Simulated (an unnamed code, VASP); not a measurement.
**Two plane-wave programs on Ir**

Contents of INCAR:

```
PREC = Accurate
ENCUT = 520
EDIFF = 1E-7
ISMEAR = 1
SIGMA = 0.01
LREAL = F
LASPH = T
NELM = 100
ALGO = Normal
ISIF = 2
LWAVE = F
LCHARG = F
GGA = CA
NBANDS = 10
```

The input KPOINTS:

```
regular mesh
0
Gamma
  14 14 14
```

POSCAR

```
Ir
1.0
    0.0000000000      1.9060927672      1.9060927672
    1.9060927672      0.0000000000      1.9060927672
    1.9060927672      1.9060927672      0.0000000000
Ir
1
Direct
    0.0000000000      0.0000000000      0.0000000000
```

Input for the unnamed code:

```yaml
crystal:
  lattice:
    - [0.0, 1.9060927672, 1.9060927672]
    - [1.9060927672, 0.0, 1.9060927672]
    - [1.9060927672, 1.9060927672, 0.0]
  atoms:
    - { symbol: Ir, position: [0.0, 0.0, 0.0] }
hamiltonian:
  xc: lda
  pseudopotentials:
    kind: paw
    paw:
      Ir: "pseudopotentials/Ir.paw"
basis:
  ecutwfc: 420
  fft_grid_basis: typed
kpoints:
  mp_grid: { grid: [14, 14, 14], shift: [0, 0, 0] }
magnetization:
  spin_polarized: false
scf:
  occupations: { method: cold, width: 0.01 }
  lower_state_search: "off"
output:
  stress: true
  write_density: true
  write_potential: true
  elf: true
  volumetric_format: npy
```

Alike in both runs: task single point; functional LDA; k mesh 14 × 14 × 14; no spin polarisation.

|  | VASP | unnamed code |
| --- | --- | --- |
| version | VASP 6.6.1 | unnamed code |
| potentials or method | VASP PAW LDA potentials, release 64 (Ir), cutoff 520 eV | plane waves (420 eV) with PAW, scalar-relativistic |
| occupations | methfessel-paxton of order 1, width 0.01 eV | cold, width 0.01 eV |
| valence electrons in the cell | 9 | 17 |

The unnamed code gave:

| Quantity | Value |
| --- | --- |
| pressure (GPa) | -0.2 |

Q: What did VASP give for the same quantities?

A: Pressure (GPa): 2.4.

LDA's correlation is that of Perdew and Zunger in VASP and of Perdew and Wang (1992) in the unnamed code. VASP's potentials hold 9 valence electrons a cell and the unnamed code's 17, so a difference there can come from the potentials and not from the codes.

Spin-orbit coupling is off throughout.

Run times:

- unnamed code: 0.8 s of wall time on 2 threads of an Arm Neoverse V2, started by `dft run input.yaml --threads 2 --pin off --max-ram 5120MiB --backend cpu --events-out ev --progress --plain --runs-dir out`.

Each time is that of a single run on a host shared with other jobs, which can slow it. A run may also have computed things that aren't shown. The unnamed code was a development build. These times show the scale of the cost.
